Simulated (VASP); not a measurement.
# Hf (P6_3/mmc) in VASP: notebook

Hf is run at these levels: PBEsol+D3(BJ); tasks: single point.

All numbers are computed with VASP 6.6.1; they aren't measurements. Logs are shortened: lines on timing, memory, paths and dates and some standing lists are left out, and cuts for length are marked.

**1. The cell of the first run**

Symmetry: P6_3/mmc, No. 194, hexagonal system. The conventional cell has a = 3.122 Å, b = 3.122 Å, c = 4.941 Å, α = 90.00°, β = 90.00°, γ = 120.00°. Within 4.0 Å of Hf (site symmetry -6m2) lie 12 Hf at 3.06 to 3.12 Å.

**2. Single point, PBEsol+D3(BJ)**

Contents of INCAR:

```
ALGO = Normal ; EDIFF = 1E-6
ENCUT = 500 ; GGA = PS
GGA_COMPAT = F ; ISIF = 2
ISMEAR = 0 ; IVDW = 12
LASPH = T ; LCHARG = F
LREAL = F ; LWAVE = F
NBANDS = 17 ; NELM = 120
PREC = Accurate ; SIGMA = 0.1
```

Contents of KPOINTS:

```
k-points
0
Gamma
  15 15 8
```

Contents of POSCAR:

```
Hf
1.0
    3.1222791827      0.0000000000      0.0000000000
   -1.5611395914      2.7039730900      0.0000000000
    0.0000000000      0.0000000000      4.9413887319
Hf
2
Direct
    0.3333333333      0.6666666667      0.2500000000
    0.6666666667      0.3333333333      0.7500000000
```

Potentials or basis: VASP PAW PBE potentials, release 64 (Hf_pv).

Launch:

```sh
$ cat potpaw_PBE.64/Hf_pv/POTCAR > POTCAR
$ mpirun -np 1 vasp_std > vasp.out
```

OUTCAR:

```text
EDIFF = 1E-6
   ENCUT = 500
   GGA = PS
   ISIF = 2
   ISMEAR = 0
   IVDW = 12
   LASPH = T
   LREAL = F
   NELM = 120
   PREC = Accurate
 IVDW          = 12

 ion  position               nearest neighbor table
   1  0.333  0.667  0.250-   2 3.06   2 3.06   2 3.06   2 3.06   2 3.06   2 3.06
   2  0.667  0.333  0.750-   1 3.06   1 3.06   1 3.06   1 3.06   1 3.06   1 3.06

  LATTYP: Found a hexagonal cell.
 ALAT       =     3.1222791827
 C/A-ratio  =     1.5826223226

  Lattice vectors:

 A1 = (   3.1222791827,   0.0000000000,   0.0000000000)
 A2 = (  -1.5611395914,   2.7039730900,   0.0000000000)
 A3 = (   0.0000000000,   0.0000000000,   4.9413887319)

Analysis of symmetry for initial positions (statically):
=====================================================================
 Subroutine PRICEL returns:
 Original cell was already a primitive cell.

 Routine SETGRP: Setting up the symmetry group for a
 hexagonal supercell.

 Subroutine GETGRP returns: Found 24 space group operations
 (whereof 12 operations were pure point group operations)
 out of a pool of 24 trial point group operations.

The static configuration has the point symmetry D_3d.
 The point group associated with its full space group is D_6h.

Analysis of symmetry for dynamics (positions and initial velocities):
=====================================================================
 Subroutine PRICEL returns:
 Original cell was already a primitive cell.

 Routine SETGRP: Setting up the symmetry group for a
 hexagonal supercell.

 Subroutine GETGRP returns: Found 24 space group operations
 (whereof 12 operations were pure point group operations)
 out of a pool of 24 trial point group operations.

The dynamic configuration has the point symmetry D_3d.
 The point group associated with its full space group is D_6h.

 Subroutine INISYM returns: Found 24 space group operations
 (whereof 12 operations are pure point group operations),
 and found     1 'primitive' translations

----------------------------------------------------------------------------------------

                                     Primitive cell

  volume of cell :      41.7180

  direct lattice vectors                    reciprocal lattice vectors
     3.122279183  0.000000000  0.000000000     0.320278854  0.184913083  0.000000000
    -1.561139591  2.703973090  0.000000000     0.000000000  0.369826166  0.000000000
     0.000000000  0.000000000  4.941388732     0.000000000  0.000000000  0.202372259

  length of vectors
[... 83 lines left out ...]
   LREAL  =      F    real-space projection
   EDIFFG = 0.1E-04   stopping-criterion for IOM
   NSW    =      0    number of steps for IOM
   IBRION =     -1    ionic relax: 0-MD 1-quasi-New 2-CG
   NFREE  =      0    steps in history (QN), initial steepest desc. (CG)
   ISIF   =      2    stress and relaxation
   ISYM   =      2    0-nonsym 1-usesym 2-fastsym
   POTIM  = 0.5000    time-step for ionic-motion
   TEBEG  =    0.0;   TEEND  =   0.0 temperature during run
   PSTRESS=    0.0 pullay stress
   NELECT =      20.0000    total number of electrons
   NUPDOWN=      -1.0000    fix difference up-down
   EMIN   =  10.00;   EMAX   =-10.00  energy-range for DOS
   EFERMI =   0.00;   METHOD = LEGACY
   ISMEAR =     0;   SIGMA  =   0.10  broadening in eV -4-tet -1-fermi 0-gaus
   EFERMI_NEDOS =   21; number of points for ismear=-14 and -15
   IALGO  =     38    algorithm
   IMIX   =      4    mixing-type and parameters
     AMIX     =   0.40;   BMIX     =  1.00
     AMIX_MAG =   1.60;   BMIX_MAG =  1.00
  volume/ion in A,a.u.               =      20.86       140.76
  Fermi-wavevector in a.u.,A,eV,Ry     =   1.281279  2.421267 22.336365  1.641676
  Thomas-Fermi vector in A             =   2.413658
   LORBIT       =      0    0 simple, 1 ext, 2 COOP (PROOUT), +10 PAW based schemes
   GGA     = PS    functional components
   LHFCALC =     F    Hartree Fock is set to
   AEXX    =    0.0000 exact exchange contribution
   IVDW    =    12    specifies the selected vdW correction
   LEPSILON=     F    determine dielectric tensor
   LRPA    =     F    only Hartree local field effects (RPA)
 non-spin polarized calculation
 Gauss-broadening in eV      SIGMA  =   0.10
  energy-cutoff  :      500.00
  volume of cell :       41.72
 maximum number of plane-waves:      1087
 NGX is ok and might be reduce to    24

 number of electron      19.9999996 magnetization

 Free energy of the ion-electron system (eV)
  ---------------------------------------------------
  ext. energy  EPLUGINS =         0.00000000
  ---------------------------------------------------
  free energy    TOTEN  =       -20.99387566 eV

  energy without entropy =      -20.98652735  energy(sigma->0) =      -20.99020151

 E-fermi :   5.2602     XC(G=0): -11.7157

 val. band max:        5.2443003452   @ k =   0.0667   0.0000   0.5000
 cond. band min:       5.2739703095   @ k =   0.2667   0.2000   0.3750
 fundamental gap:      0.0296699643
 Fermi energy:         5.2601758922

 k-point     1 :       0.0000    0.0000    0.0000
  band No.  band energies     occupation
      1     -25.7477      2.00000
      2     -24.8043      2.00000
      3     -24.8043      2.00000
      4     -24.6474      2.00000
      5     -24.6444      2.00000
      6     -24.6444      2.00000
[... 457 lines left out ...]
      4     -25.1577      2.00000
      5     -24.9864      2.00000
      6     -24.9222      2.00000
[... 9 lines left out ...]
     16      11.6466      0.00000
     17      12.2127      0.00000

 [... further k-points ...]

------------------------ aborting loop because EDIFF is reached ----------------------------------------

 Edisp (eV)   -1.10007

 E8    (eV) :    -0.8307

  FORCE on cell =-STRESS in cart. coord.  units (eV):
  Direction    XX          YY          ZZ          XY          YZ          ZX
  --------------------------------------------------------------------------------------
  -------------------------------------------------------------------------------------
  Total      -0.08247    -0.08247    -0.11604     0.00000     0.00000    -0.00000
  in kB      -3.16717    -3.16717    -4.45645     0.00000     0.00000    -0.00000
  external pressure =       -3.60 kB  Pullay stress =        0.00 kB

 VOLUME and BASIS-vectors are now :
 -----------------------------------------------------------------------------
  energy-cutoff  :      500.00
  volume of cell :       41.72
      direct lattice vectors                 reciprocal lattice vectors
     3.122279183  0.000000000  0.000000000     0.320278854  0.184913083  0.000000000
    -1.561139591  2.703973090  0.000000000     0.000000000  0.369826166  0.000000000
     0.000000000  0.000000000  4.941388732     0.000000000  0.000000000  0.202372259

 POSITION                                       TOTAL-FORCE (eV/Angst)
 -----------------------------------------------------------------------------------
     -0.00000      1.80265      1.23535        -0.000000      0.000000      0.000000
      1.56114      0.90132      3.70604         0.000000      0.000000      0.000000
 -----------------------------------------------------------------------------------
    total drift:                                0.000000     -0.000000      0.000000

  FREE ENERGIE OF THE ION-ELECTRON SYSTEM (eV)
  ---------------------------------------------------
  free  energy   TOTEN  =       -22.0939485167 eV

  energy  without entropy=      -22.0866002075  energy(sigma->0) =      -22.09027436
```

OSZICAR:

```text
N       E                     dE             d eps       ncg     rms          rms(c)
DAV:   1     0.493644556331E+02    0.49364E+02   -0.11131E+04  4614   0.109E+03
DAV:   2    -0.198881905005E+02   -0.69253E+02   -0.67484E+02  5944   0.248E+02
DAV:   3    -0.216952707739E+02   -0.18071E+01   -0.17935E+01  5811   0.269E+01
DAV:   4    -0.217081632876E+02   -0.12893E-01   -0.12888E-01  5788   0.276E+00
DAV:   5    -0.217082800874E+02   -0.11680E-03   -0.11678E-03  5827   0.230E-01    0.687E+01
DAV:   6    -0.211894734085E+02    0.51881E+00   -0.44680E-01  5401   0.428E+00    0.407E+01
DAV:   7    -0.210032102233E+02    0.18626E+00   -0.74830E-01  5522   0.534E+00    0.189E+00
DAV:   8    -0.209937799335E+02    0.94303E-02   -0.46365E-02  5417   0.143E+00    0.324E-01
DAV:   9    -0.209938831572E+02   -0.10322E-03   -0.10692E-03  6089   0.227E-01    0.183E-01
DAV:  10    -0.209938747879E+02    0.83693E-05   -0.45850E-05  5405   0.466E-02    0.200E-01
DAV:  11    -0.209938756615E+02   -0.87366E-06   -0.45320E-06  5582   0.143E-02
   1 F= -.22093949E+02 E0= -.22090274E+02  d E =-.734831E-02
```

stdout:

```text
POSCAR found type information on POSCAR Hf
 POSCAR found :  1 types and       2 ions
 scaLAPACK will be used
 -----------------------------------------------------------------------------
|                                                                             |
|                                                                             |
|     You enforced a specific xc type in the INCAR file but a different       |
|     I HOPE YOU KNOW WHAT YOU ARE DOING!                                     |
|                                                                             |
 -----------------------------------------------------------------------------

 LDA part: xc-table for (Slater+PW92), standard interpolation
 POSCAR, INCAR and KPOINTS ok, starting setup
 FFT: planning ... GRIDC
 FFT: planning ... GRID_SOFT
 FFT: planning ... GRID
 WAVECAR not read
 entering main loop
```

Wall time 52 s (1 thread of Intel Xeon 8481C, shared host); peak memory 0.22 GiB.

What came out:

```
Free energy                : -22.0939 eV
Pressure                   : -0.4 GPa
Band gap on the k mesh     : zero (bands 10 and 11 overlap by 1.61 eV)
Dispersion energy per atom : -0.550 eV
```

Caveat: the PAW data sets were made with another functional, which shifts forces and pressure a little; spin-orbit coupling is left out, which moves the levels of the heavy elements.

(Continued in part 2 of 2.)

The gap in the log of VASP goes by the Fermi energy; the results here count the filled bands.